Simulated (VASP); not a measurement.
# WSe2 in VASP: single point with LDA

Aim: the single point of WSe2 with LDA.

All numbers are computed with VASP 6.6.1; they aren't measurements. Logs are shortened: lines on timing, memory, paths and dates and some standing lists are left out, and cuts for length are marked.

## Step 1: The cell of the first run

The cell holds a sheet with vacuum, 3 atoms: a = 3.247 Å, b = 3.247 Å, c = 30.520 Å, α = 90.00°, β = 90.00°, γ = 120.00°.

## Step 2: Single point, LDA

INCAR reads:

```
SYSTEM = WSe2
PREC     = Accurate       ! precision mode
ENCUT    = 400            ! plane-wave cutoff, eV
EDIFF    = 1E-6           ! SCF threshold, eV
ISMEAR   = 0              ! smearing method
SIGMA    = 0.03           ! smearing width, eV
LREAL    = .False.        ! projectors in reciprocal space
LASPH    = .True.         ! aspherical terms in the spheres
NELM     = 120            ! most SCF steps
ALGO     = Normal         ! electronic algorithm
ISIF     = 2              ! what is computed and relaxed
LWAVE    = .False.        ! write WAVECAR
LCHARG   = .True.         ! write CHGCAR
LDIPOL   = .True.       
IDIPOL   = 3            
DIPOL    = 0.5 0.5 0.284
LELF     = .True.         ! ELF
LVHAR    = .True.       
LVACPOTAV= .True.       
NBANDS   = 20             ! bands
GGA_COMPAT= .False.      
NELMDL   = -8
```

KPOINTS reads:

```
Automatic mesh
0
Gamma
  12 12 1
  0 0 0
```

POSCAR reads:

```
WSe2
1.0
    3.2472423104      0.0000000000      0.0000000000
   -1.6236211552      2.8121943330      0.0000000000
    0.0000000000      0.0000000000     30.5199999966
Se W
2 1
Direct
    0.6666666667      0.3333333333      0.2298528284
    0.6666666667      0.3333333333      0.3389545111
    0.3333333333      0.6666666667      0.2844036698
```

Potentials or basis: VASP PAW LDA potentials, release 64 (Se, W_sv).

Started as:

```bash
$ cat potpaw_LDA.64/Se/POTCAR potpaw_LDA.64/W_sv/POTCAR > POTCAR
$ mpirun -np 1 vasp_std > vasp.out
```

OUTCAR:

```text
SYSTEM = WSe2
   PREC = Accurate
   ENCUT = 400
   EDIFF = 1E-6
   ISMEAR = 0
   LREAL = .False.
   LASPH = .True.
   NELM = 120
   ISIF = 2
   NELMDL = -8

 ion  position               nearest neighbor table
   1  0.667  0.333  0.230-   3 2.51   3 2.51   3 2.51
   2  0.667  0.333  0.339-   3 2.51   3 2.51   3 2.51
   3  0.333  0.667  0.284-   2 2.51   2 2.51   2 2.51   1 2.51   1 2.51   1 2.51

  LATTYP: Found a hexagonal cell.
 ALAT       =     3.2472423104
 C/A-ratio  =     9.3987442510

  Lattice vectors:

 A1 = (   3.2472423104,   0.0000000000,   0.0000000000)
 A2 = (  -1.6236211552,   2.8121943330,   0.0000000000)
 A3 = (   0.0000000000,   0.0000000000,  30.5199999966)

Analysis of symmetry for initial positions (statically):
=====================================================================
 Subroutine PRICEL returns:
 Original cell was already a primitive cell.

 Routine SETGRP: Setting up the symmetry group for a
 hexagonal supercell.

 Subroutine GETGRP returns: Found 12 space group operations
 (whereof  6 operations were pure point group operations)
 out of a pool of 24 trial point group operations.

The static configuration has the point symmetry C_3v.
 The point group associated with its full space group is D_3h.

Analysis of symmetry for dynamics (positions and initial velocities):
=====================================================================
 Subroutine PRICEL returns:
 Original cell was already a primitive cell.

 Routine SETGRP: Setting up the symmetry group for a
 hexagonal supercell.

 Subroutine GETGRP returns: Found 12 space group operations
 (whereof  6 operations were pure point group operations)
 out of a pool of 24 trial point group operations.

The dynamic configuration has the point symmetry C_3v.
 The point group associated with its full space group is D_3h.

 Subroutine INISYM returns: Found 12 space group operations
 (whereof  6 operations are pure point group operations),
 and found     1 'primitive' translations

----------------------------------------------------------------------------------------

                                     Primitive cell

  volume of cell :     278.7049

  direct lattice vectors                    reciprocal lattice vectors
     3.247242310  0.000000000  0.000000000     0.307953612  0.177797101  0.000000000
[... 77 lines left out ...]
   LNONCOLLINEAR =      F non collinear calculations
   LSORBIT =      F    spin-orbit coupling
   LASPH  =      T    aspherical Exc in radial PAW
   ENCUT  =  400.0 eV  29.40 Ry    5.42 a.u.   5.30  5.30 49.77*2*pi/ulx,y,z
   NELM   =    120;   NELMIN=  2; NELMDL= -8     # of ELM steps
   EDIFF  = 0.1E-05   stopping-criterion for ELM
   LREAL  =      F    real-space projection
[... 7 lines left out ...]
   TEBEG  =    0.0;   TEEND  =   0.0 temperature during run
   PSTRESS=    0.0 pullay stress
   NELECT =      26.0000    total number of electrons
   NUPDOWN=      -1.0000    fix difference up-down
   EMIN   =  10.00;   EMAX   =-10.00  energy-range for DOS
   EFERMI =   0.00;   METHOD = LEGACY
   ISMEAR =     0;   SIGMA  =   0.03  broadening in eV -4-tet -1-fermi 0-gaus
   EFERMI_NEDOS =   21; number of points for ismear=-14 and -15
   IALGO  =     38    algorithm
   IMIX   =      4    mixing-type and parameters
     AMIX     =   0.40;   BMIX     =  1.00
     AMIX_MAG =   1.60;   BMIX_MAG =  1.00
  volume/ion in A,a.u.               =      92.90       626.93
  Fermi-wavevector in a.u.,A,eV,Ry     =   0.742479  1.403083  7.500561  0.551276
  Thomas-Fermi vector in A             =   1.837368
   LORBIT       =      0    0 simple, 1 ext, 2 COOP (PROOUT), +10 PAW based schemes
   GGA     = CA    functional components
   LHFCALC =     F    Hartree Fock is set to
   AEXX    =    0.0000 exact exchange contribution
   IVDW    =     0    specifies the selected vdW correction
   LEPSILON=     F    determine dielectric tensor
   LRPA    =     F    only Hartree local field effects (RPA)
 non-spin polarized calculation
 Gauss-broadening in eV      SIGMA  =   0.03
  energy-cutoff  :      400.00
  volume of cell :      278.70
 maximum number of plane-waves:      5096
 NGX is ok and might be reduce to    24
   NGX = 11   NGY = 11   NGZ = 99

 dipolmoment           0.000000      0.000000     -0.000002 electrons x Angstroem

 number of electron      26.0000000 magnetization

 dipolmoment           0.000000      0.000000      0.000006 electrons x Angstroem

 Free energy of the ion-electron system (eV)
  ---------------------------------------------------
  ext. energy  EPLUGINS =         0.00000000
  ---------------------------------------------------
  free energy    TOTEN  =       -24.12361455 eV

  energy without entropy =      -24.12361455  energy(sigma->0) =      -24.12361455

 E-fermi :  -2.6936     XC(G=0):  -2.7301

 val. band max:       -2.9152275147   @ k =   0.3333   0.3333   0.0000
 cond. band min:      -1.2179647569   @ k =   0.1667   0.1667   0.0000
 fundamental gap:      1.6972627578
 Fermi energy:        -2.6936349144

 k-point     1 :       0.0000    0.0000    0.0000
  band No.  band energies     occupation
      1     -76.3926      2.00000
      2     -40.9432      2.00000
      3     -40.7645      2.00000
      4     -40.7645      2.00000
      5     -17.8888      2.00000
      6     -16.5537      2.00000
[... 426 lines left out ...]
     19       3.7271      0.00000
     20       5.7766      0.00000

------------------------ aborting loop because EDIFF is reached ----------------------------------------

  FORCE on cell =-STRESS in cart. coord.  units (eV):
  Direction    XX          YY          ZZ          XY          YZ          ZX
  --------------------------------------------------------------------------------------
  -------------------------------------------------------------------------------------
  Total        0.2470071      0.2470071      0.3236528      0.0000000      0.0000000      0.0000000
  in kB        1.4199577      1.4199577      1.8605675      0.0000000      0.0000000      0.0000000
  external PRESSURE =       1.5668276 kB  Pullay stress =       0.0000000 kB

 VOLUME and BASIS-vectors are now :
 -----------------------------------------------------------------------------
  energy-cutoff  :      400.00
  volume of cell :      278.70
      direct lattice vectors                 reciprocal lattice vectors
     3.247242310  0.000000000  0.000000000     0.307953612  0.177797101  0.000000000
    -1.623621155  2.812194333  0.000000000     0.000000000  0.355594202  0.000000000
     0.000000000  0.000000000 30.519999997     0.000000000  0.000000000  0.032765400

 POSITION                                       TOTAL-FORCE (eV/Angst)
 -----------------------------------------------------------------------------------
      1.62362      0.93740      7.01511        -0.000000      0.000000     -0.104799
      1.62362      0.93740     10.34489        -0.000000      0.000000      0.104799
     -0.00000      1.87480      8.68000         0.000000      0.000000     -0.000000
 -----------------------------------------------------------------------------------
    total drift:                               -0.000000      0.000000      0.000252

  FREE ENERGIE OF THE ION-ELECTRON SYSTEM (eV)
  ---------------------------------------------------
  free  energy   TOTEN  =       -24.1236145489 eV

  energy  without entropy=      -24.1236145489  energy(sigma->0) =      -24.12361455

 vacuum level on the upper side and lower side of the slab         2.463         2.463
```

OSZICAR:

```text
N       E                     dE             d eps       ncg     rms          rms(c)
DAV:   1     0.159796056887E+03    0.15980E+03   -0.11575E+04   920   0.796E+02
DAV:   2    -0.995682101181E+01   -0.16975E+03   -0.16418E+03  1064   0.201E+02
DAV:   3    -0.248943398811E+02   -0.14938E+02   -0.14862E+02  1096   0.602E+01
[... 17 lines left out ...]
DAV:  21    -0.241236019579E+02   -0.17760E-04   -0.11432E-06   728   0.296E-03    0.807E-04
DAV:  22    -0.241236078932E+02   -0.59352E-05   -0.15711E-07   736   0.110E-03    0.742E-04
DAV:  23    -0.241236117472E+02   -0.38540E-05   -0.84692E-08   640   0.664E-04    0.445E-04
DAV:  24    -0.241236137731E+02   -0.20259E-05   -0.51131E-08   644   0.619E-04    0.178E-04
DAV:  25    -0.241236145489E+02   -0.77586E-06   -0.61048E-09   544   0.246E-04
   1 F= -.24123615E+02 E0= -.24123615E+02  d E =-.474738E-27
```

stdout:

```text
POSCAR found type information on POSCAR SeW
 POSCAR found :  2 types and       3 ions
 scaLAPACK will be used
 LDA part: xc-table for (Slater(with rela. corr.)+CA(PZ))
 , standard interpolation
 POSCAR, INCAR and KPOINTS ok, starting setup
 FFT: planning ... GRIDC
 FFT: planning ... GRID_SOFT
 FFT: planning ... GRID
 WAVECAR not read
 entering main loop
 -----------------------------------------------------------------------------
|                                                                             |
|           W    W    AA    RRRRR   N    N  II  N    N   GGGG   !!!           |
|           W    W   A  A   R    R  NN   N  II  NN   N  G    G  !!!           |
|           W    W  A    A  R    R  N N  N  II  N N  N  G       !!!           |
|           W WW W  AAAAAA  RRRRR   N  N N  II  N  N N  G  GGG   !            |
|           WW  WW  A    A  R   R   N   NN  II  N   NN  G    G                |
|           W    W  A    A  R    R  N    N  II  N    N   GGGG   !!!           |
|                                                                             |
|     Did not find any points to average over, which means that no vacuum     |
|     field-free region was found. Please increase the size of  your cell     |
|     in the dimension of the dipole correction to obtain accurate            |
|     workfunction values.                                                    |
|                                                                             |
 -----------------------------------------------------------------------------
```

It took 2.1 min on 1 thread of Intel Xeon (Emerald Rapids), shared host; peak memory 0.29 GiB.

What came out:

```yaml
Free_energy: -24.1236 eV
Largest_force: 0.105 eV/Å
Band_gap_on_the_k_mesh: 1.70 eV (least direct gap 1.75 eV)
```

Forces in eV/Å, atoms in the order of the input:
```
Se   0.000  0.000 -0.105
Se   0.000  0.000  0.105
W    0.000  0.000  0.000
```

Caveat: spin-orbit coupling is left out, which moves the levels of the heavy elements.
